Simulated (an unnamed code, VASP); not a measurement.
# Pb in VASP and in the unnamed code

Contents of INCAR:

```
  PREC = Accurate
  ENCUT = 520
  EDIFF = 1E-6
  ISMEAR = 0
  SIGMA = 0.15
  LREAL = False
  LASPH = True
  NELM = 80
  ALGO = Fast
  ISIF = 2
  LWAVE = False
  LCHARG = True
  GGA = PS
  LELF = True
  LVHAR = True
  NBANDS = 13
```

The input KPOINTS:

```
regular mesh
0
Gamma
  18 18 18
```

Contents of POSCAR:

```
Pb
1.0
   -2.2222045972      2.2222045972      1.5710986502
    2.2222045972     -2.2222045972      1.5710986502
    2.2222045972      2.2222045972     -1.5710986502
Pb
1
Direct
    0.0000000000      0.0000000000      0.0000000000
```

Input for the unnamed code:

```yaml
crystal:
  lattice:
    - [-2.2222045972, 2.2222045972, 1.5710986502]
    - [2.2222045972, -2.2222045972, 1.5710986502]
    - [2.2222045972, 2.2222045972, -1.5710986502]
  atoms:
    - { symbol: Pb, position: [0.0, 0.0, 0.0] }
basis:
  ecutwfc: 420
kpoints:
  mp_grid: { grid: [18, 18, 18] }
hamiltonian:
  xc: pbesol
scf:
  occupations: { method: gaussian, width: 0.15 }
output:
  forces: true
  stress: true
  eigenvalues: true
```

Alike in both runs: task single point; functional PBEsol; k mesh 18 × 18 × 18; occupations gaussian, width 0.15 eV; no spin polarisation.

|  | VASP | unnamed code |
| --- | --- | --- |
| version | VASP 6.6.1 | unnamed code |
| potentials or method | VASP PAW PBE potentials, release 64 (Pb_d) | scalar-relativistic, plane waves, PAW |
| plane-wave cutoff (eV) | 520 | 420 |
| valence electrons in the cell | 14 | 14 |

VASP gave:

- gap on the k mesh at the Fermi level (eV): none
- pressure (GPa): 0.4
- traceless stress, the component that is largest in VASP (GPa): 4.65

Q: Which values does the unnamed code return?

A: gap on the k mesh at the Fermi level (eV): none; pressure (GPa): 0.4; traceless stress, the component that is largest in VASP (GPa): 4.66.

VASP's potentials were made for PBE, not for PBEsol. A gap of «none» marks a metal or a gap that the smearing closes.

Neither program's run includes spin-orbit coupling.
